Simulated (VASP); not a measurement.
MgS, 4 atoms in the cell. Symmetry: Fm-3m, No. 225, cubic system. The conventional cell has a = 5.230 Å, b = 5.230 Å, c = 5.230 Å, α = 90.00°, β = 90.00°, γ = 90.00°. Mg (site symmetry m-3m) has 6 S at 2.61 Å within 3.4 Å. Within 3.4 Å of S (site symmetry m-3m) lie 6 Mg at 2.61 Å. 

```yaml
Program: VASP 6.6.1
Task: single point
Functional: PBE
Potentials_or_basis: VASP PAW PBE potentials, release 64 (Mg, S)
Cutoff: 600 eV
k_mesh: 6 × 6 × 6
Occupations: gaussian, width 0.02 eV
Spin: no spin polarisation
Dipole_correction: no
Further_INCAR_settings: ALGO = Normal; EDIFF = 1e-06; NBANDS = 16
```

Potentials or basis: VASP PAW PBE potentials, release 64 (Mg, S).

The run is started by

```sh
$ cat potpaw_PBE.64/Mg/POTCAR potpaw_PBE.64/S/POTCAR > POTCAR
$ mpirun -np 1 vasp_std > vasp.out
```

Hardware: 1 thread of Intel(R) Xeon(R) Processor (Emerald Rapids), with other jobs on the host.

Question: How long does it take, and how much memory?

Answer: Run time: 56 s on 1 thread of Intel(R) Xeon(R) Processor (Emerald Rapids), on a shared host, peak memory 0.21 GiB. Counts: scf iterations 12, k points 40.
